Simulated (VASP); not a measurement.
## MgSi23O47 (a cell with a defect): single point with r2SCAN

The system is MgSi23O47 (a cell with a defect).

```
Si O Mg
1.0
    10.04164    0.00000    0.00000
    -5.02082    8.69631    0.00000
     0.00000    0.00000   11.01855
Si O Mg
23 47 1
Direct
  0.98425 0.21817 0.15845
  0.26043 0.25874 0.99414
  0.25178 0.05952 0.33499
  0.00028 0.23287 0.67852
  0.26978 0.00385 0.83090
  0.01691 0.78945 0.18080
  0.25479 0.75581 0.01340
  0.22689 0.45661 0.32352
  0.00241 0.74184 0.66663
  0.24140 0.75645 0.48101
  0.20740 0.49021 0.83797
  0.51914 0.27199 0.16532
  0.74459 0.24924 0.99657
  0.73523 0.98123 0.33588
  0.53742 0.23885 0.66133
  0.78741 0.25625 0.49793
  0.72262 0.99188 0.82993
  0.49347 0.71530 0.17559
  0.75661 0.75992 0.00057
  0.76689 0.51647 0.34332
  0.46563 0.73976 0.66363
  0.73747 0.74387 0.51490
  0.75102 0.50553 0.83313
  0.06372 0.36132 0.25747
  0.11552 0.20000 0.08796
  0.23676 0.25355 0.36892
  0.41744 0.31047 0.07207
  0.41144 0.14105 0.26363
  0.03999 0.36759 0.78233
  0.28311 0.40834 0.91920
  0.14789 0.21757 0.65895
  0.22576 0.11725 0.90437
  0.45666 0.25268 0.54182
  0.42209 0.09539 0.74870
  0.10191 0.95917 0.24956
  0.25884 0.91645 0.41432
  0.13885 0.74680 0.12081
  0.22470 0.59512 0.40726
  0.40242 0.76525 0.08224
  0.37834 0.54561 0.23942
  0.12539 0.88741 0.74590
  0.30640 0.90747 0.93180
  0.08687 0.69200 0.56331
  0.17978 0.60514 0.92600
  0.39273 0.81057 0.56668
  0.32736 0.58482 0.72633
  0.64360 0.42602 0.23573
  0.81026 0.40643 0.42195
  0.60579 0.19502 0.09462
  0.71066 0.11050 0.40353
  0.89852 0.27289 0.06379
  0.86304 0.06035 0.22769
  0.60593 0.39427 0.74780
  0.78171 0.41286 0.94001
  0.68180 0.21698 0.61912
  0.68918 0.11738 0.89408
  0.95217 0.28373 0.54899
  0.85378 0.07106 0.72691
  0.57157 0.84836 0.27909
  0.79254 0.89725 0.43219
  0.62071 0.69428 0.10215
  0.69414 0.59420 0.43122
  0.91426 0.80038 0.07189
  0.92171 0.65603 0.28089
  0.56173 0.86269 0.76888
  0.77670 0.91414 0.93550
  0.57805 0.69468 0.58874
  0.71451 0.63041 0.89669
  0.88162 0.78453 0.60383
  0.90813 0.59341 0.75349
  0.29424 0.28863 0.53972
```

```
Program             : VASP 6.6.1
Task                : single point
Functional          : r2SCAN
Potentials or basis : VASP PAW PBE potentials, release 64 (Si, O, Mg_sv)
Cutoff              : 680 eV
k mesh              : 1 × 1 × 1
Occupations         : fermi-dirac, width 0.01 eV
Spin                : no spin polarisation
```

| Quantity | Value |
| --- | --- |
| Pressure | -6.8 GPa |
| Largest force | 0.400 eV/Å |
| Band gap on the k mesh | 2.67 eV |

Forces on the atoms (eV/Å):
```
Si  -0.016  0.035 -0.028
Si   0.014 -0.009  0.013
Si   0.160 -0.135 -0.318
Si  -0.004 -0.059  0.025
Si   0.025 -0.001  0.013
Si   0.004  0.031 -0.017
Si   0.041  0.032  0.029
Si  -0.154  0.085 -0.258
Si   0.014 -0.033  0.025
Si  -0.008 -0.006  0.136
Si  -0.044  0.038  0.042
Si   0.030 -0.046  0.048
Si   0.017 -0.002  0.002
Si  -0.019 -0.011 -0.010
Si   0.047 -0.053  0.028
Si   0.016  0.012 -0.042
Si  -0.093  0.011  0.014
Si   0.034 -0.047 -0.042
Si   0.015  0.004  0.029
Si  -0.022  0.025 -0.013
Si  -0.011  0.022  0.015
Si   0.007 -0.011  0.014
Si   0.019  0.027  0.042
O    0.363 -0.138 -0.065
O   -0.073  0.222 -0.045
O    0.038 -0.004  0.022
O   -0.014 -0.242  0.062
O   -0.296  0.154 -0.067
O    0.362 -0.074 -0.152
O   -0.223 -0.170 -0.029
O   -0.350  0.115 -0.025
O    0.202  0.087  0.062
O    0.118 -0.040  0.344
O   -0.190  0.158 -0.027
O    0.283 -0.142  0.074
O   -0.090 -0.039 -0.028
O   -0.082  0.151 -0.144
O    0.070  0.027 -0.031
O   -0.053 -0.174  0.078
O   -0.242  0.162  0.086
O    0.126 -0.103  0.006
O   -0.191 -0.165 -0.059
O    0.030  0.289  0.063
O    0.257  0.107 -0.006
O   -0.031 -0.317  0.044
O   -0.064  0.144  0.135
O    0.105 -0.169  0.116
O   -0.155 -0.110  0.015
O   -0.020  0.351 -0.105
O    0.297  0.053  0.089
O   -0.090 -0.233  0.068
O   -0.140  0.180  0.118
O    0.300 -0.110  0.000
O   -0.132 -0.191 -0.169
O   -0.160  0.164 -0.209
O    0.270  0.049  0.103
O   -0.188 -0.191  0.219
O   -0.097  0.217  0.148
O    0.257 -0.035 -0.121
O   -0.237 -0.179 -0.047
O   -0.091  0.251 -0.074
O    0.241  0.204 -0.015
O   -0.081 -0.157  0.122
O   -0.174  0.010 -0.096
O    0.191 -0.010 -0.150
O   -0.123 -0.184 -0.111
O   -0.010  0.258  0.001
O    0.229  0.031  0.111
O    0.057 -0.255 -0.086
O   -0.296  0.149 -0.027
Mg   0.024 -0.010  0.055
```

Stress tensor (GPa, compression positive):
```
-5.30  1.99 -0.17
 1.99 -9.65 -0.08
-0.17 -0.08 -5.42
```

Levels at points of the mesh, in eV from the valence-band top:
```tsv
k point	band 188	band 189	band 190	band 191	band 192	band 193	band 194	band 195	band 196	band 197
(0.00, 0.00, 0.00)	-0.50	-0.36	-0.25	-0.11	0.00	2.67	5.32	5.80	6.92	7.09
```

Wall time 32 min on 1 thread of AMD EPYC 7R13 Processor (Zen 3), with other jobs on the host, peak memory 1.6 GiB.

Caveat: the k points lie up to 0.72 Å⁻¹ apart; the PAW data sets were made with another functional, which shifts forces and pressure a little.
